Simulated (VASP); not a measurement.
# GaN in VASP: a series of runs, part 2 of 2

VASP 6.6.1. The steps go on from the part before.

### Step 3. Single point, PBEsol

This run uses another cell than the first one, of 11.45 Å³/atom.

File INCAR:

```
PREC     = Accurate       # precision mode
ENCUT    = 520            # plane-wave cutoff, eV
EDIFF    = 1E-6           # SCF threshold, eV
ISMEAR   = -1             # smearing method
SIGMA    = 0.05           # smearing width, eV
LREAL    = False          # projectors in reciprocal space
LASPH    = True           # aspherical terms in the spheres
NELM     = 120            # most SCF steps
ALGO     = Normal         # electronic algorithm
ISIF     = 2              # what is computed and relaxed
LWAVE    = False          # write WAVECAR
LCHARG   = False          # write CHGCAR
GGA      = PS             # functional
NBANDS   = 46             # bands
GGA_COMPAT= False
```

File KPOINTS:

```
regular mesh
0
Gamma
  4 6 4
```

File POSCAR:

```
GaN
1.0
    0.0000000000      0.0000000000      5.2227060000
    3.1827460000      0.0000000000      0.0000000000
    0.0000000000      5.5126780000      0.0000000000
Ga N
4 4
Direct
    0.0001020000      0.0000000000      0.3235530000
    0.0001020000      0.5000000000      0.8235530000
    0.5001020000      0.5000000000      0.1568860000
    0.5001020000      0.0000000000      0.6568860000
    0.3758980000      0.0000000000      0.3235530000
    0.3758980000      0.5000000000      0.8235530000
    0.8758980000      0.5000000000      0.1568860000
    0.8758980000      0.0000000000      0.6568860000
```

Potentials or basis: VASP PAW PBE potentials, release 64 (Ga_d, N).

Command:

```bash
$ cat potpaw_PBE.64/Ga_d/POTCAR potpaw_PBE.64/N/POTCAR > POTCAR
$ mpirun -np 1 vasp_std > vasp.out
```

OUTCAR:

```text
PREC = Accurate
   ENCUT = 520
   EDIFF = 1E-6
   ISMEAR = -1
   LREAL = False
   LASPH = True
   NELM = 120
   ISIF = 2
   GGA = PS

 ion  position               nearest neighbor table
   1  0.000  0.000  0.324-   8 1.95   7 1.95   7 1.95   5 1.96
   2  0.000  0.500  0.824-   7 1.95   8 1.95   8 1.95   6 1.96
   3  0.500  0.500  0.157-   6 1.95   5 1.95   5 1.95   7 1.96
   4  0.500  0.000  0.657-   5 1.95   6 1.95   6 1.95   8 1.96
   5  0.376  0.000  0.324-   4 1.95   3 1.95   3 1.95   1 1.96
   6  0.376  0.500  0.824-   3 1.95   4 1.95   4 1.95   2 1.96
   7  0.876  0.500  0.157-   2 1.95   1 1.95   1 1.95   3 1.96
   8  0.876  0.000  0.657-   1 1.95   2 1.95   2 1.95   4 1.96

  LATTYP: Found a simple orthorhombic cell.
 ALAT       =     3.1827460000
 B/A-ratio  =     1.6409433866
 C/A-ratio  =     1.7320508768

  Lattice vectors:

 A1 = (  -3.1827460000,   0.0000000000,   0.0000000000)
 A2 = (   0.0000000000,   0.0000000000,   5.2227060000)
 A3 = (   0.0000000000,   5.5126780000,   0.0000000000)

Analysis of symmetry for initial positions (statically):
=====================================================================
 Subroutine PRICEL returns following result:

  LATTYP: Found a hexagonal cell.
 ALAT       =     3.1827460000
 C/A-ratio  =     1.6409433866

  Lattice vectors:

 A1 = (  -3.1827460000,   0.0000000000,   0.0000000000)
 A2 = (   1.5913730000,  -2.7563390000,   0.0000000000)
 A3 = (   0.0000000000,   0.0000000000,   5.2227060000)

   2 primitive cells build up your supercell.

 Routine SETGRP: Setting up the symmetry group for a
 simple orthorhombic supercell.

 Subroutine GETGRP returns: Found  4 space group operations
 (whereof  2 operations were pure point group operations)
 out of a pool of  8 trial point group operations.
[... 151 lines left out ...]
     AMIX     =   0.40;   BMIX     =  1.00
     AMIX_MAG =   1.60;   BMIX_MAG =  1.00
  volume/ion in A,a.u.               =      11.45        77.30
  Fermi-wavevector in a.u.,A,eV,Ry     =   1.510656  2.854726 31.049608  2.282082
  Thomas-Fermi vector in A             =   2.620817
   LORBIT       =      0    0 simple, 1 ext, 2 COOP (PROOUT), +10 PAW based schemes
   GGA     = PS    functional components
   LHFCALC =     F    Hartree Fock is set to
   AEXX    =    0.0000 exact exchange contribution
   IVDW    =     0    specifies the selected vdW correction
   LEPSILON=     F    determine dielectric tensor
   LRPA    =     F    only Hartree local field effects (RPA)
 non-spin polarized calculation
  energy-cutoff  :      520.00
  volume of cell :       91.63
 maximum number of plane-waves:      2500
 NGX is ok and might be reduce to    40

 number of electron      71.9999965 magnetization

 Free energy of the ion-electron system (eV)
  ---------------------------------------------------
  ext. energy  EPLUGINS =         0.00000000
  ---------------------------------------------------
  free energy    TOTEN  =       -52.52721297 eV

  energy without entropy =      -52.52721296  energy(sigma->0) =      -52.52721296

 E-fermi :   6.0999     XC(G=0): -11.8897

 val. band max:        5.1703153947   @ k =   0.0000   0.0000   0.0000
 cond. band min:       6.9906541791   @ k =   0.0000   0.0000   0.0000
 fundamental gap:      1.8203387844
 Fermi energy:         6.0998783262

 k-point     1 :       0.0000    0.0000    0.0000
  band No.  band energies     occupation
      1     -10.7967      2.00000
      2      -9.8608      2.00000
      3      -9.8564      2.00000
      4      -9.6801      2.00000
      5      -8.2440      2.00000
      6      -8.2275      2.00000
[... 1165 lines left out ...]
     45      14.3787      0.00000
     46      14.3787      0.00000

 [... further k-points ...]

------------------------ aborting loop because EDIFF is reached ----------------------------------------

  FORCE on cell =-STRESS in cart. coord.  units (eV):
  Direction    XX          YY          ZZ          XY          YZ          ZX
  --------------------------------------------------------------------------------------
  -------------------------------------------------------------------------------------
  Total       -0.4565200     -0.4838906     -1.7420080      0.0000000      0.0000000      0.0000000
  in kB       -7.9819727     -8.4605309    -30.4579415      0.0000000      0.0000000      0.0000000
  external PRESSURE =     -15.6334817 kB  Pullay stress =       0.0000000 kB

 VOLUME and BASIS-vectors are now :
 -----------------------------------------------------------------------------
  energy-cutoff  :      520.00
  volume of cell :       91.63
      direct lattice vectors                 reciprocal lattice vectors
     0.000000000  0.000000000  5.222706000     0.000000000  0.000000000  0.191471624
     3.182746000  0.000000000  0.000000000     0.314194095  0.000000000  0.000000000
     0.000000000  5.512678000  0.000000000     0.000000000  0.181400038  0.000000000

 POSITION                                       TOTAL-FORCE (eV/Angst)
 -----------------------------------------------------------------------------------
      0.00000      1.78364      0.00053        -0.000000      0.000002      0.016269
      1.59137      4.53998      0.00053         0.000000      0.000002      0.016269
      1.59137      0.86486      2.61189         0.000000     -0.000002      0.016269
      0.00000      3.62120      2.61189         0.000000     -0.000002      0.016269
      0.00000      1.78364      1.96320        -0.000000     -0.000390     -0.016269
      1.59137      4.53998      1.96320        -0.000000     -0.000390     -0.016269
      1.59137      0.86486      4.57456        -0.000000      0.000390     -0.016269
      0.00000      3.62120      4.57456        -0.000000      0.000390     -0.016269
 -----------------------------------------------------------------------------------
    total drift:                                0.000000     -0.000169     -0.000696

  FREE ENERGIE OF THE ION-ELECTRON SYSTEM (eV)
  ---------------------------------------------------
  free  energy   TOTEN  =       -52.5272129651 eV

  energy  without entropy=      -52.5272129643  energy(sigma->0) =      -52.52721296
```

Run time: 94 s. Hardware: 1 thread of Intel Xeon (Emerald Rapids), shared host; peak memory 0.26 GiB.

What came out:

```yaml
Free_energy: -52.5272 eV
Pressure: -1.6 GPa
Largest_force: 0.016 eV/Å
Band_gap_on_the_k_mesh: 1.82 eV
```

Forces on the atoms (eV/Å):
```
Ga   0.000  0.000  0.016
Ga   0.000  0.000  0.016
Ga   0.000  0.000  0.016
Ga   0.000  0.000  0.016
N    0.000  0.000 -0.016
N    0.000  0.000 -0.016
N    0.000  0.000 -0.016
N    0.000  0.000 -0.016
```

Stress tensor (GPa, compression positive):
```
-0.80  0.00  0.00
 0.00 -0.85  0.00
 0.00  0.00 -3.05
```

Caveat: the PAW data sets were made with another functional, which shifts forces and pressure a little.
